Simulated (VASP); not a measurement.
# Ta2Rh (P4/mmm) in VASP: single point with PBE

Aim: the single point of Ta2Rh with PBE.

All numbers are computed with VASP 6.6.1; they aren't measurements. Logs are shortened: lines on timing, memory, paths and dates and some standing lists are left out, and cuts for length are marked.

## Step 1: The cell of the first run

It takes space group P4/mmm (No. 123, tetragonal). The conventional cell has a = 4.033 Å, b = 4.033 Å, c = 2.657 Å, α = 90.00°, β = 90.00°, γ = 90.00°. Ta (site symmetry mmm) has 4 Rh at 2.41 Å and 6 Ta at 2.66 to 2.85 Å within 3.2 Å. Within 3.2 Å of Rh (site symmetry 4/mmm) lie 8 Ta at 2.41 Å and 2 Rh at 2.66 Å.

## Step 2: Single point, PBE

Contents of INCAR:

```
  PREC = Accurate
  ENCUT = 500
  EDIFF = 1E-6
  ISMEAR = 0
  SIGMA = 0.1
  LREAL = False
  LASPH = True
  NELM = 120
  ALGO = Normal
  ISIF = 2
  LWAVE = False
  LCHARG = True
  GGA = PE
  LELF = True
  LVHAR = True
  NBANDS = 26
  GGA_COMPAT = False
```

Contents of KPOINTS:

```
regular mesh
0
Gamma
  6 6 8
```

Contents of POSCAR:

```
Ta2Rh
1.0
    4.0333288300      0.0000000000      0.0000000000
    0.0000000000      4.0333288300      0.0000000000
    0.0000000000      0.0000000000      2.6569806900
Ta Rh
2 1
Direct
    0.0000000000      0.5000000000      0.5000000000
    0.5000000000      0.0000000000      0.5000000000
    0.0000000000      0.0000000000      0.0000000000
```

Potentials or basis: VASP PAW PBE potentials, release 64 (Ta_pv, Rh_pv).

Command:

```
> cat potpaw_PBE.64/Ta_pv/POTCAR potpaw_PBE.64/Rh_pv/POTCAR > POTCAR
> mpirun -np 1 vasp_std > vasp.out
```

OUTCAR:

```text
PREC = Accurate
   ENCUT = 500
   EDIFF = 1E-6
   ISMEAR = 0
   LREAL = False
   LASPH = True
   NELM = 120
   ISIF = 2
   GGA = PE

 ion  position               nearest neighbor table
   1  0.000  0.500  0.500-   3 2.41   3 2.41   3 2.41   3 2.41   2 2.85   2 2.85   2 2.85   2 2.85

   2  0.500  0.000  0.500-   3 2.41   3 2.41   3 2.41   3 2.41   1 2.85   1 2.85   1 2.85   1 2.85

   3  0.000  0.000  0.000-   1 2.41   2 2.41   1 2.41   2 2.41   1 2.41   1 2.41   2 2.41   2 2.41

  LATTYP: Found a simple tetragonal cell.
 ALAT       =     4.0333288300
 C/A-ratio  =     0.6587562785

  Lattice vectors:

 A1 = (   4.0333288300,   0.0000000000,   0.0000000000)
 A2 = (   0.0000000000,   4.0333288300,   0.0000000000)
 A3 = (   0.0000000000,   0.0000000000,   2.6569806900)

Analysis of symmetry for initial positions (statically):
=====================================================================
 Subroutine PRICEL returns:
 Original cell was already a primitive cell.

 Routine SETGRP: Setting up the symmetry group for a
 simple tetragonal supercell.

 Subroutine GETGRP returns: Found 16 space group operations
 (whereof 16 operations were pure point group operations)
 out of a pool of 16 trial point group operations.

The static configuration has the point symmetry D_4h.

Analysis of symmetry for dynamics (positions and initial velocities):
=====================================================================
 Subroutine PRICEL returns:
 Original cell was already a primitive cell.

 Routine SETGRP: Setting up the symmetry group for a
 simple tetragonal supercell.

 Subroutine GETGRP returns: Found 16 space group operations
 (whereof 16 operations were pure point group operations)
 out of a pool of 16 trial point group operations.

The dynamic configuration has the point symmetry D_4h.

 Subroutine INISYM returns: Found 16 space group operations
 (whereof 16 operations are pure point group operations),
 and found     1 'primitive' translations

----------------------------------------------------------------------------------------

                                     Primitive cell

  volume of cell :      43.2231

  direct lattice vectors                    reciprocal lattice vectors
     4.033328830  0.000000000  0.000000000     0.247934161  0.000000000  0.000000000
     0.000000000  4.033328830  0.000000000     0.000000000  0.247934161  0.000000000
     0.000000000  0.000000000  2.656980690     0.000000000  0.000000000  0.376367056

  length of vectors
     4.033328830  4.033328830  2.656980690     0.247934161  0.247934161  0.376367056

  position of ions in fractional coordinates (direct lattice)
     0.000000000  0.500000000  0.500000000
     0.500000000  0.000000000  0.500000000
     0.000000000  0.000000000  0.000000000

  ion indices of the primitive-cell ions
   primitive index   ion index
                 1           1
                 2           2
                 3           3

----------------------------------------------------------------------------------------

 KPOINTS: regular mesh

Automatic generation of k-mesh.
 Grid dimensions read from file:
 generate k-points for:    6    6    8

 Generating k-lattice:

  Cartesian coordinates                     Fractional coordinates (reciprocal lattice)
     0.041322360  0.000000000  0.000000000     0.166666667  0.000000000  0.000000000
     0.000000000  0.041322360  0.000000000     0.000000000  0.166666667  0.000000000
     0.000000000  0.000000000  0.047045882     0.000000000  0.000000000  0.125000000

  Length of vectors
     0.041322360  0.041322360  0.047045882

  Shift w.r.t. Gamma in fractional coordinates (k-lattice)
     0.000000000  0.000000000  0.000000000

 Subroutine IBZKPT returns following result:
 ===========================================

 Found     50 irreducible k-points:

 Following reciprocal coordinates:
            Coordinates               Weight
  0.000000  0.000000  0.000000      1.000000
  0.166667  0.000000  0.000000      4.000000
  0.333333  0.000000  0.000000      4.000000
  0.500000  0.000000  0.000000      2.000000
  0.166667  0.166667  0.000000      4.000000
  0.333333  0.166667  0.000000      8.000000
[... 16 lines left out ...]
  0.333333  0.000000  0.250000      8.000000
  0.500000  0.000000  0.250000      4.000000
 [... further k-points ...]
   k-points           NKPTS =     50   k-points in BZ     NKDIM =     50   number of bands    NBANDS=     26
   number of dos      NEDOS =    301   number of ions     NIONS =      3
   total plane-waves  NPLWV =  18000
   dimension x,y,z NGX =    30 NGY =   30 NGZ =   20
   dimension x,y,z NGXF=    60 NGYF=   60 NGZF=   40
   ions per type =               2   1
   NGX,Y,Z   is equivalent  to a cutoff of  12.37, 12.37, 12.51 a.u.
   NGXF,Y,Z  is equivalent  to a cutoff of  24.73, 24.73, 25.03 a.u.
 SYSTEM =  unknown system
   PREC   = accura    normal or accurate (medium, high low for compatibility)
   ISTART =      0    job   : 0-new  1-cont  2-samecut
   ICHARG =      2    charge: 1-file 2-atom 10-const
   ISPIN  =      1    spin polarized calculation?
   LNONCOLLINEAR =      F non collinear calculations
   LSORBIT =      F    spin-orbit coupling
   LASPH  =      T    aspherical Exc in radial PAW
   ENCUT  =  500.0 eV  36.75 Ry    6.06 a.u.   7.35  7.35  4.84*2*pi/ulx,y,z
   NELM   =    120;   NELMIN=  2; NELMDL= -5     # of ELM steps
   EDIFF  = 0.1E-05   stopping-criterion for ELM
   LREAL  =      F    real-space projection
   EDIFFG = 0.1E-04   stopping-criterion for IOM
   NSW    =      0    number of steps for IOM
   IBRION =     -1    ionic relax: 0-MD 1-quasi-New 2-CG
   NFREE  =      0    steps in history (QN), initial steepest desc. (CG)
   ISIF   =      2    stress and relaxation
   ISYM   =      2    0-nonsym 1-usesym 2-fastsym
   POTIM  = 0.5000    time-step for ionic-motion
   TEBEG  =    0.0;   TEEND  =   0.0 temperature during run
   PSTRESS=    0.0 pullay stress
   NELECT =      37.0000    total number of electrons
   NUPDOWN=      -1.0000    fix difference up-down
   EMIN   =  10.00;   EMAX   =-10.00  energy-range for DOS
   EFERMI =   0.00;   METHOD = LEGACY
   ISMEAR =     0;   SIGMA  =   0.10  broadening in eV -4-tet -1-fermi 0-gaus
   EFERMI_NEDOS =   21; number of points for ismear=-14 and -15
   IALGO  =     38    algorithm
   IMIX   =      4    mixing-type and parameters
     AMIX     =   0.40;   BMIX     =  1.00
     AMIX_MAG =   1.60;   BMIX_MAG =  1.00
  volume/ion in A,a.u.               =      14.41        97.23
  Fermi-wavevector in a.u.,A,eV,Ry     =   1.554426  2.937440 32.874964  2.416242
  Thomas-Fermi vector in A             =   2.658514
   LORBIT       =      0    0 simple, 1 ext, 2 COOP (PROOUT), +10 PAW based schemes
   GGA     = PE    functional components
   LHFCALC =     F    Hartree Fock is set to
   AEXX    =    0.0000 exact exchange contribution
   IVDW    =     0    specifies the selected vdW correction
   LEPSILON=     F    determine dielectric tensor
   LRPA    =     F    only Hartree local field effects (RPA)
 non-spin polarized calculation
 Gauss-broadening in eV      SIGMA  =   0.10
  energy-cutoff  :      500.00
  volume of cell :       43.22
 maximum number of plane-waves:      1116
 NGX is ok and might be reduce to    30
   NGX = 15   NGY = 15   NGZ =  9

 number of electron      36.9999995 magnetization

 Free energy of the ion-electron system (eV)
  ---------------------------------------------------
  ext. energy  EPLUGINS =         0.00000000
  ---------------------------------------------------
  free energy    TOTEN  =       -25.82861895 eV

  energy without entropy =      -25.81377403  energy(sigma->0) =      -25.82119649

 E-fermi :   9.6975     XC(G=0): -13.5972

 val. band max:        9.6480340666   @ k =   0.1667   0.0000   0.1250
 cond. band min:       9.7042415812   @ k =   0.1667   0.1667   0.5000
 fundamental gap:      0.0562075146
 Fermi energy:         9.6974663157

 k-point     1 :       0.0000    0.0000    0.0000
  band No.  band energies     occupation
      1     -38.6016      2.00000
      2     -38.6016      2.00000
      3     -38.3045      2.00000
      4     -25.0579      2.00000
      5     -25.0579      2.00000
      6     -24.3114      2.00000
[... 18 lines left out ...]
     25      16.3548      0.00000
     26      16.6841      0.00000

 k-point     2 :       0.1667    0.0000    0.0000
  band No.  band energies     occupation
      1     -38.6011      2.00000
      2     -38.5840      2.00000
      3     -38.3034      2.00000
      4     -25.0524      2.00000
      5     -25.0143      2.00000
      6     -24.3873      2.00000
[... 18 lines left out ...]
     25      15.4835      0.00000
     26      16.6566      0.00000

 k-point     3 :       0.3333    0.0000    0.0000
  band No.  band energies     occupation
      1     -38.6002      2.00000
      2     -38.5485      2.00000
      3     -38.3012      2.00000
      4     -25.0317      2.00000
      5     -24.8953      2.00000
      6     -24.5475      2.00000
[... 18 lines left out ...]
     25      13.9135      0.00000
     26      16.6095      0.00000

 k-point     4 :       0.5000    0.0000    0.0000
  band No.  band energies     occupation
      1     -38.5997      2.00000
      2     -38.5306      2.00000
      3     -38.3001      2.00000
      4     -25.0121      2.00000
      5     -24.7783      2.00000
      6     -24.6363      2.00000
[... 18 lines left out ...]
     25      13.8349      0.00000
     26      16.5892      0.00000
[... 496 lines left out ...]
      1     -38.5620      2.00000
      2     -38.5467      2.00000
      3     -38.5314      2.00000
      4     -25.0277      2.00000
      5     -25.0119      2.00000
      6     -24.8061      2.00000
[... 18 lines left out ...]
     25      15.1293      0.00000
     26      17.5416      0.00000

 k-point    23 :       0.3333    0.0000    0.2500
  band No.  band energies     occupation
      1     -38.5668      2.00000
      2     -38.5461      2.00000
      3     -38.5256      2.00000
      4     -24.9368      2.00000
      5     -24.8981      2.00000
      6     -24.7620      2.00000
[... 18 lines left out ...]
     25      13.4410      0.00000
     26      15.7443      0.00000

 k-point    24 :       0.5000    0.0000    0.2500
  band No.  band energies     occupation
      1     -38.5654      2.00000
      2     -38.5458      2.00000
      3     -38.5265      2.00000
      4     -24.8514      2.00000
      5     -24.8063      2.00000
      6     -24.7374      2.00000
[... 18 lines left out ...]
     25      13.6555      0.00000
     26      13.6689      0.00000

 [... further k-points ...]

------------------------ aborting loop because EDIFF is reached ----------------------------------------

  FORCE on cell =-STRESS in cart. coord.  units (eV):
  Direction    XX          YY          ZZ          XY          YZ          ZX
  --------------------------------------------------------------------------------------
  -------------------------------------------------------------------------------------
  Total       27.4438198     27.4438198     31.3971426      0.0000000     -0.0000000      0.0000000
  in kB     1017.2776017   1017.2776017   1163.8179425      0.0000000     -0.0000000      0.0000000
  external PRESSURE =    1066.1243820 kB  Pullay stress =       0.0000000 kB

 VOLUME and BASIS-vectors are now :
 -----------------------------------------------------------------------------
  energy-cutoff  :      500.00
  volume of cell :       43.22
      direct lattice vectors                 reciprocal lattice vectors
     4.033328830  0.000000000  0.000000000     0.247934161  0.000000000  0.000000000
     0.000000000  4.033328830  0.000000000     0.000000000  0.247934161  0.000000000
     0.000000000  0.000000000  2.656980690     0.000000000  0.000000000  0.376367056

 POSITION                                       TOTAL-FORCE (eV/Angst)
 -----------------------------------------------------------------------------------
      0.00000      2.01666      1.32849         0.000000      0.000000      0.000000
      2.01666      0.00000      1.32849         0.000000      0.000000      0.000000
      0.00000      0.00000      0.00000         0.000000      0.000000      0.000000
 -----------------------------------------------------------------------------------
    total drift:                                0.000000      0.000000     -0.000000

  FREE ENERGIE OF THE ION-ELECTRON SYSTEM (eV)
  ---------------------------------------------------
  free  energy   TOTEN  =       -25.8286189473 eV

  energy  without entropy=      -25.8137740315  energy(sigma->0) =      -25.82119649
```

Run time: 24 s. Hardware: 1 thread of Intel Xeon 8481C, shared host; peak memory 0.18 GiB.

What came out:

```yaml
Free_energy: -25.8286 eV
Pressure: 106.6 GPa
Band_gap_on_the_k_mesh: zero (an odd number of electrons rules out a gap without spin polarisation)
```

Levels at points of the mesh, in eV from the Fermi level:
| k point | band 15 | band 16 | band 17 | band 18 | band 19 | band 20 | band 21 | band 22 |
| --- | --- | --- | --- | --- | --- | --- | --- | --- |
| (0.00, 0.00, 0.00) | -5.04 | -4.11 | -0.47 | 0.06 | 1.19 | 2.82 | 2.82 | 4.42 |
| (0.50, 0.00, 0.00) | -3.48 | -3.38 | -2.65 | -1.41 | -0.54 | -0.11 | 1.38 | 2.29 |
| (0.50, 0.50, 0.00) | -3.28 | -3.28 | -3.27 | -3.27 | -1.45 | 0.52 | 0.68 | 0.68 |
| (0.00, 0.00, 0.50) | -3.72 | -3.72 | -3.65 | -2.69 | -2.58 | 0.25 | 0.25 | 1.66 |
| (0.50, 0.00, 0.50) | -3.42 | -2.30 | -2.20 | -0.55 | 0.19 | 0.79 | 0.98 | 2.21 |
| (0.50, 0.50, 0.50) | -0.25 | -0.20 | -0.20 | 0.09 | 1.43 | 2.76 | 3.73 | 3.73 |

Caveat: the stress differs along the axes, from 102 to 116 GPa; spin-orbit coupling is left out, which moves the levels of the heavy elements.

The gap in the log of VASP goes by the Fermi energy; the results here count the filled bands.